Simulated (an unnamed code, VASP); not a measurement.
# ReRhO in VASP and in the unnamed code

```
CELL_PARAMETERS angstrom
2.97528 0.00000 0.00000
0.00000 2.97528 0.00000
0.00000 0.00000 4.21895
ATOMIC_POSITIONS crystal
Re 0.00000 0.00000 0.50000
Rh 0.50000 0.50000 0.00000
O 0.50000 0.50000 0.50000
```

Alike in both runs: functional PBE; k mesh 16 × 16 × 12; occupations gaussian, width 0.1 eV; no spin polarisation.

The unnamed code relaxed the structure, and its values are those at the end. VASP's run is a single point on that final structure, the one shown.

|  | VASP | unnamed code |
| --- | --- | --- |
| version | VASP 6.6.1 | unnamed code |
| potentials or method | VASP PAW PBE potentials, release 64 (Re, Rh_pv, O) | scalar-relativistic, plane waves, PAW |
| plane-wave cutoff (eV) | 520 | 420 |
| valence electrons in the cell | 28 | 38 |

```csv
,VASP,unnamed code,unnamed code less VASP
gap on the k mesh at the Fermi level (eV),none,none,-
pressure (GPa),1.5,0.0,-1.43
```

A gap of «none» marks a metal or a gap that the smearing closes. The functional is the same, so the differences come from potentials, cutoffs and numerics. VASP's potentials hold 28 valence electrons a cell and the unnamed code's 38, so a difference there can come from the potentials and not from the codes.

Neither program's run includes spin-orbit coupling.

How long it took:

|  | VASP | unnamed code |
| --- | --- | --- |
| wall time | not given | 129 s |
| run on | 1 core | 1 thread |
| processor | virtual AMD Turin | Arm Neoverse N1 |
| launch command | `mpirun -np 1 vasp_std > vasp.out` | `dft run input.yaml --threads 1 --pin off --max-ram 2560MiB --backend cpu --events-out ev --progress --plain --runs-dir out` |

Each time is that of a single run on a shared host, so it is rough. The unnamed code's time covers its whole relaxation, of 5 steps. The unnamed code was a development build.
